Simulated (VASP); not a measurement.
CaAl15N15 (a cell with a defect): single point with PBE

The system is CaAl15N15 (a cell with a defect).

```
Al Ca N
1.0
     6.25951    0.00000    0.00000
    -3.12976    5.42090    0.00000
     0.00000    0.00000   10.03481
Al Ca N
15 1 15
Cartesian
  1.5448 0.9164 1.7956
  1.5279 0.9263 7.6551
  -0.0971 1.8635 10.0065
  -0.0231 3.6721 2.4859
  -1.4947 4.1471 5.1833
  0.0139 3.6030 7.5730
  -1.6049 4.4520 10.0115
  4.6322 0.8948 2.4846
  3.4828 1.9315 5.1824
  4.7115 0.8986 7.5731
  3.1669 1.8763 10.0118
  3.0933 3.6359 2.5109
  1.5164 4.5421 5.0693
  3.0689 3.6511 7.5558
  1.5333 4.5359 10.0589
  0.4050 1.5640 4.8035
  -0.0348 1.8288 1.9484
  1.5307 0.9237 9.6119
  0.0093 1.8026 7.0450
  -0.0003 3.7413 4.3541
  -1.6025 4.5000 1.9004
  -0.0350 3.6526 9.4553
  -1.5724 4.5513 6.9640
  4.5763 0.8344 4.3527
  3.1270 1.8498 1.8993
  4.6430 0.9149 9.4559
  3.0980 1.8003 6.9644
  3.1141 3.6238 4.4583
  1.5595 4.5206 1.9045
  3.0750 3.6466 9.4223
  1.5461 4.5294 6.9460
```

```json
{
 "Program": "VASP 6.6.1",
 "Task": "single point",
 "Functional": "PBE",
 "Potentials or basis": "VASP PAW PBE potentials, release 64 (Al, Ca_sv, N)",
 "Cutoff": "520 eV",
 "k mesh": "1 × 1 × 1, shifted",
 "Occupations": "gaussian, width 0.01 eV",
 "Spin": "no spin polarisation"
}
```

The largest force is 0.303 eV/Å.

Forces in eV/Å, atoms in the order of the input:
```
Al   0.177 -0.108  0.006
Al   0.163 -0.087 -0.025
Al  -0.152  0.077 -0.031
Al   0.108 -0.071 -0.048
Al  -0.027  0.229  0.105
Al   0.076 -0.040 -0.012
Al  -0.091  0.091  0.008
Al   0.123 -0.056 -0.057
Al  -0.217 -0.098  0.104
Al   0.069 -0.043 -0.011
Al  -0.123  0.029 -0.006
Al   0.096 -0.057  0.015
Al  -0.045  0.019  0.016
Al   0.149 -0.091  0.023
Al  -0.138  0.081  0.004
Ca   0.009  0.023 -0.209
N   -0.261  0.117  0.102
N    0.173 -0.093  0.055
N   -0.213  0.117  0.005
N    0.181 -0.214  0.007
N   -0.117  0.132 -0.041
N    0.208 -0.120  0.012
N   -0.145  0.029  0.103
N    0.266 -0.029  0.014
N   -0.173  0.045 -0.032
N    0.225 -0.114  0.006
N   -0.097  0.097  0.106
N   -0.048  0.030 -0.104
N   -0.162  0.096 -0.004
N    0.174 -0.099 -0.035
N   -0.187  0.109 -0.076
```

Levels at points of the mesh, in eV from the Fermi level:
| k point | band 60 | band 61 | band 62 | band 63 | band 64 | band 65 | band 66 | band 67 | band 68 | band 69 |
| --- | --- | --- | --- | --- | --- | --- | --- | --- | --- | --- |
| (0.25, 0.25, 0.25) | -0.83 | -0.77 | -0.56 | -0.50 | -0.13 | 2.48 | 3.36 | 4.13 | 4.60 | 5.37 |

Wall time 3.8 min on 1 thread of Intel(R) Xeon(R) 6975P-C (Granite Rapids), on a shared host, peak memory 0.47 GiB.

Caveat: the k points lie up to 0.58 Å⁻¹ apart; the cell carries a net charge on a neutralising background, which shifts energy and pressure; the cell is charged against a uniform background, so pressure and absolute levels hang on convention.
